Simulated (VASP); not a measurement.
# CaHfO (P-6m2) in VASP: further runs, part 2 of 2

VASP 6.6.1. Earlier steps stand in the parts before.

### 5 Single point, PBE

This run uses another cell than the first one, of 23.73 Å³/atom.

INCAR

```
SYSTEM = CaHfO
PREC     = Accurate       ! precision mode
ENCUT    = 600            ! plane-wave cutoff, eV
EDIFF    = 1E-6           ! SCF threshold, eV
ISMEAR   = 0              ! smearing method
SIGMA    = 0.1            ! smearing width, eV
LREAL    = .FALSE.        ! projectors in reciprocal space
LASPH    = .TRUE.         ! aspherical terms in the spheres
NELM     = 120            ! most SCF steps
ALGO     = Normal         ! electronic algorithm
ISIF     = 2              ! what is computed and relaxed
LWAVE    = .FALSE.        ! write WAVECAR
LCHARG   = .FALSE.        ! write CHGCAR
GGA      = PE             ! functional
NBANDS   = 20             ! bands
GGA_COMPAT= .FALSE.
```

KPOINTS

```
regular mesh
0
G
  12 12 8
  0 0 0
```

POSCAR

```
CaHfO
1.0
    3.5909017780      0.0000000000      0.0000000000
   -1.7954508890      3.1098121622      0.0000000000
    0.0000000000      0.0000000000      6.3740525978
Ca Hf O
1 1 1
Direct
    0.0000000000      0.0000000000      0.5000000000
    0.6666666667      0.3333333333      0.0000000000
    0.3333333333      0.6666666667      0.5000000000
```

Potentials or basis: VASP PAW PBE potentials, release 64 (Ca_sv, Hf_pv, O).

Run with:

```console
$ cat potpaw_PBE.64/Ca_sv/POTCAR potpaw_PBE.64/Hf_pv/POTCAR potpaw_PBE.64/O/POTCAR > POTCAR
$ mpirun -np 1 vasp_std > vasp.out
```

OUTCAR:

```text
SYSTEM = CaHfO
   PREC = Accurate
   ENCUT = 600
   EDIFF = 1E-6
   ISMEAR = 0
   LREAL = .FALSE.
   LASPH = .TRUE.
   NELM = 120
   ISIF = 2
   GGA = PE

 ion  position               nearest neighbor table
   1  0.000  0.000  0.500-   3 2.07   3 2.07   3 2.07
   2  0.667  0.333  0.000-
   3  0.333  0.667  0.500-   1 2.07   1 2.07   1 2.07

  LATTYP: Found a hexagonal cell.
 ALAT       =     3.5909017780
 C/A-ratio  =     1.7750562371

  Lattice vectors:

 A1 = (   3.5909017780,   0.0000000000,   0.0000000000)
 A2 = (  -1.7954508890,   3.1098121622,   0.0000000000)
 A3 = (   0.0000000000,   0.0000000000,   6.3740525978)

Analysis of symmetry for initial positions (statically):
=====================================================================
 Subroutine PRICEL returns:
 Original cell was already a primitive cell.

 Routine SETGRP: Setting up the symmetry group for a
 hexagonal supercell.

 Subroutine GETGRP returns: Found 12 space group operations
 (whereof 12 operations were pure point group operations)
 out of a pool of 24 trial point group operations.

The static configuration has the point symmetry D_3h.

Analysis of symmetry for dynamics (positions and initial velocities):
=====================================================================
 Subroutine PRICEL returns:
 Original cell was already a primitive cell.

 Routine SETGRP: Setting up the symmetry group for a
 hexagonal supercell.

 Subroutine GETGRP returns: Found 12 space group operations
 (whereof 12 operations were pure point group operations)
 out of a pool of 24 trial point group operations.

The dynamic configuration has the point symmetry D_3h.

 Subroutine INISYM returns: Found 12 space group operations
 (whereof 12 operations are pure point group operations),
 and found     1 'primitive' translations

----------------------------------------------------------------------------------------

                                     Primitive cell

  volume of cell :      71.1792

  direct lattice vectors                    reciprocal lattice vectors
     3.590901778  0.000000000  0.000000000     0.278481580  0.160781415  0.000000000
    -1.795450889  3.109812162  0.000000000     0.000000000  0.321562830  0.000000000
     0.000000000  0.000000000  6.374052598     0.000000000  0.000000000  0.156886060

  length of vectors
     3.590901778  3.590901778  6.374052598     0.321562830  0.321562830  0.156886060

  position of ions in fractional coordinates (direct lattice)
     0.000000000  0.000000000  0.500000000
     0.666666667  0.333333333  0.000000000
     0.333333333  0.666666667  0.500000000

  ion indices of the primitive-cell ions
   primitive index   ion index
                 1           1
                 2           2
                 3           3

----------------------------------------------------------------------------------------

 KPOINTS: regular mesh

Automatic generation of k-mesh.
 Grid dimensions read from file:
 generate k-points for:   12   12    8

 Generating k-lattice:

  Cartesian coordinates                     Fractional coordinates (reciprocal lattice)
     0.023206798  0.013398451  0.000000000     0.083333333  0.000000000  0.000000000
     0.000000000  0.026796903  0.000000000     0.000000000  0.083333333  0.000000000
     0.000000000  0.000000000  0.019610758     0.000000000  0.000000000  0.125000000

  Length of vectors
     0.026796903  0.026796903  0.019610758

  Shift w.r.t. Gamma in fractional coordinates (k-lattice)
     0.000000000  0.000000000  0.000000000

 Subroutine IBZKPT returns following result:
 ===========================================

 Found     95 irreducible k-points:

 Following reciprocal coordinates:
            Coordinates               Weight
  0.000000  0.000000  0.000000      1.000000
  0.083333 -0.000000  0.000000      6.000000
  0.166667 -0.000000  0.000000      6.000000
  0.250000 -0.000000  0.000000      6.000000
  0.333333 -0.000000  0.000000      6.000000
  0.416667 -0.000000  0.000000      6.000000
[... 16 lines left out ...]
  0.250000 -0.000000  0.125000     12.000000
  0.333333 -0.000000  0.125000     12.000000
 [... further k-points ...]
   k-points           NKPTS =     95   k-points in BZ     NKDIM =     95   number of bands    NBANDS=     20
   number of dos      NEDOS =    301   number of ions     NIONS =      3
   total plane-waves  NPLWV =  48600
   dimension x,y,z NGX =    30 NGY =   30 NGZ =   54
   dimension x,y,z NGXF=    60 NGYF=   60 NGZF=  108
   ions per type =               1   1   1
   NGX,Y,Z   is equivalent  to a cutoff of  13.89, 13.89, 14.08 a.u.
   NGXF,Y,Z  is equivalent  to a cutoff of  27.78, 27.78, 28.17 a.u.
 SYSTEM =  CaHfO
   PREC   = accura    normal or accurate (medium, high low for compatibility)
   ISTART =      0    job   : 0-new  1-cont  2-samecut
   ICHARG =      2    charge: 1-file 2-atom 10-const
   ISPIN  =      1    spin polarized calculation?
   LNONCOLLINEAR =      F non collinear calculations
   LSORBIT =      F    spin-orbit coupling
   LASPH  =      T    aspherical Exc in radial PAW
   ENCUT  =  600.0 eV  44.10 Ry    6.64 a.u.   7.17  7.17 12.73*2*pi/ulx,y,z
   NELM   =    120;   NELMIN=  2; NELMDL= -5     # of ELM steps
   EDIFF  = 0.1E-05   stopping-criterion for ELM
   LREAL  =      F    real-space projection
   EDIFFG = 0.1E-04   stopping-criterion for IOM
   NSW    =      0    number of steps for IOM
   IBRION =     -1    ionic relax: 0-MD 1-quasi-New 2-CG
   NFREE  =      0    steps in history (QN), initial steepest desc. (CG)
   ISIF   =      2    stress and relaxation
   ISYM   =      2    0-nonsym 1-usesym 2-fastsym
   POTIM  = 0.5000    time-step for ionic-motion
   TEBEG  =    0.0;   TEEND  =   0.0 temperature during run
   PSTRESS=    0.0 pullay stress
   NELECT =      26.0000    total number of electrons
   NUPDOWN=      -1.0000    fix difference up-down
   EMIN   =  10.00;   EMAX   =-10.00  energy-range for DOS
   EFERMI =   0.00;   METHOD = LEGACY
   ISMEAR =     0;   SIGMA  =   0.10  broadening in eV -4-tet -1-fermi 0-gaus
   EFERMI_NEDOS =   21; number of points for ismear=-14 and -15
   IALGO  =     38    algorithm
   IMIX   =      4    mixing-type and parameters
     AMIX     =   0.40;   BMIX     =  1.00
     AMIX_MAG =   1.60;   BMIX_MAG =  1.00
  volume/ion in A,a.u.               =      23.73       160.11
  Fermi-wavevector in a.u.,A,eV,Ry     =   1.170258  2.211466 18.633220  1.369503
  Thomas-Fermi vector in A             =   2.306719
   LORBIT       =      0    0 simple, 1 ext, 2 COOP (PROOUT), +10 PAW based schemes
   GGA     = PE    functional components
   LHFCALC =     F    Hartree Fock is set to
   AEXX    =    0.0000 exact exchange contribution
   IVDW    =     0    specifies the selected vdW correction
   LEPSILON=     F    determine dielectric tensor
   LRPA    =     F    only Hartree local field effects (RPA)
 non-spin polarized calculation
 Gauss-broadening in eV      SIGMA  =   0.10
  energy-cutoff  :      600.00
  volume of cell :       71.18
 maximum number of plane-waves:      2414
 NGX is ok and might be reduce to    30

 number of electron      25.9999998 magnetization

 Free energy of the ion-electron system (eV)
  ---------------------------------------------------
  ext. energy  EPLUGINS =         0.00000000
  ---------------------------------------------------
  free energy    TOTEN  =       -18.47941784 eV

  energy without entropy =      -18.46116100  energy(sigma->0) =      -18.47028942

 E-fermi :   2.3169     XC(G=0):  -9.2432

 val. band max:        2.3159087664   @ k =   0.2500   0.2500   0.2500
 cond. band min:       2.3220006170   @ k =   0.1667   0.1667   0.3750
 fundamental gap:      0.0060918506
 Fermi energy:         2.3168573949

 k-point     1 :       0.0000    0.0000    0.0000
  band No.  band energies     occupation
      1     -35.9914      2.00000
      2     -29.9750      2.00000
      3     -29.5283      2.00000
      4     -29.5283      2.00000
      5     -17.2511      2.00000
      6     -16.9883      2.00000
[... 12 lines left out ...]
     19       8.2836      0.00000
     20       9.0955      0.00000

 k-point     2 :       0.0833   -0.0000    0.0000
  band No.  band energies     occupation
      1     -35.9875      2.00000
      2     -29.9737      2.00000
      3     -29.5385      2.00000
      4     -29.5308      2.00000
      5     -17.2469      2.00000
      6     -17.1289      2.00000
[... 498 lines left out ...]
 k-point    24 :       0.3333   -0.0000    0.1250
  band No.  band energies     occupation
      1     -35.9476      2.00000
      2     -29.9612      2.00000
      3     -29.6408      2.00000
      4     -29.5563      2.00000
      5     -18.0871      2.00000
      6     -17.2040      2.00000
[... 12 lines left out ...]
     19       7.8803      0.00000
     20       8.7801      0.00000

 [... further k-points ...]
[... 5 lines left out ...]
  --------------------------------------------------------------------------------------
  -------------------------------------------------------------------------------------
  Total        0.1942406      0.1942406     -0.0741957      0.0000000     -0.0000000      0.0000000
  in kB        4.3721726      4.3721726     -1.6700759      0.0000000     -0.0000000      0.0000000
  external PRESSURE =       2.3580898 kB  Pullay stress =       0.0000000 kB

 VOLUME and BASIS-vectors are now :
 -----------------------------------------------------------------------------
  energy-cutoff  :      600.00
  volume of cell :       71.18
      direct lattice vectors                 reciprocal lattice vectors
     3.590901778  0.000000000  0.000000000     0.278481580  0.160781415  0.000000000
    -1.795450889  3.109812162  0.000000000     0.000000000  0.321562830  0.000000000
     0.000000000  0.000000000  6.374052598     0.000000000  0.000000000  0.156886060

 POSITION                                       TOTAL-FORCE (eV/Angst)
 -----------------------------------------------------------------------------------
      0.00000      0.00000      3.18703         0.000000     -0.000000      0.000000
      1.79545      1.03660      0.00000         0.000000     -0.000000      0.000000
     -0.00000      2.07321      3.18703        -0.000000      0.000000      0.000000
 -----------------------------------------------------------------------------------
    total drift:                                0.000000     -0.000000     -0.000000

  FREE ENERGIE OF THE ION-ELECTRON SYSTEM (eV)
  ---------------------------------------------------
  free  energy   TOTEN  =       -18.4794178427 eV

  energy  without entropy=      -18.4611609977  energy(sigma->0) =      -18.47028942
```

Wall time 3 min (1 thread of Intel Xeon (Emerald Rapids), shared host); peak memory 0.35 GiB.

Results:

```yaml
Free_energy: -18.4794 eV
Pressure: 0.2 GPa
Band_gap_on_the_k_mesh: zero (bands 13 and 14 overlap by 0.36 eV)
```

Stress tensor (GPa, compression positive):
```
 0.44  0.00  0.00
 0.00  0.44  0.00
 0.00  0.00 -0.17
```

Caveat: spin-orbit coupling is left out, which moves the levels of the heavy elements.

### 6 Summary

```tsv
task	cell	k mesh	cutoff (eV)	gap on the mesh (eV)	pressure (GPa)
single point	a = 3.602, b = 3.602, c = 6.225 Å, angles 90.0, 90.0, 120.0°, 3 atoms	6 × 6 × 6	520	none	0.3
single point	a = 3.591, b = 3.591, c = 6.374 Å, angles 90.0, 90.0, 120.0°, 3 atoms	12 × 12 × 8	520	none	0.3
relaxation of cell and atoms	relaxed from a = 3.602, b = 3.602, c = 6.225 Å, angles 90.0, 90.0, 120.0°, 3 atoms	12 × 12 × 8	600	none	0.0
single point	a = 3.591, b = 3.591, c = 6.374 Å, angles 90.0, 90.0, 120.0°, 3 atoms	12 × 12 × 8	600	none	0.2
```

Alike in all rows: level PBE; potentials or basis VASP PAW PBE potentials, release 64 (Ca_sv, Hf_pv, O); no spin polarisation; smearing gaussian 0.1 eV.

Caveats: spin-orbit coupling is left out, which moves the levels of the heavy elements.

Absolute energies hang on the potentials; compare differences alone.

The gap in the log of VASP goes by the Fermi energy; the results here count the filled bands.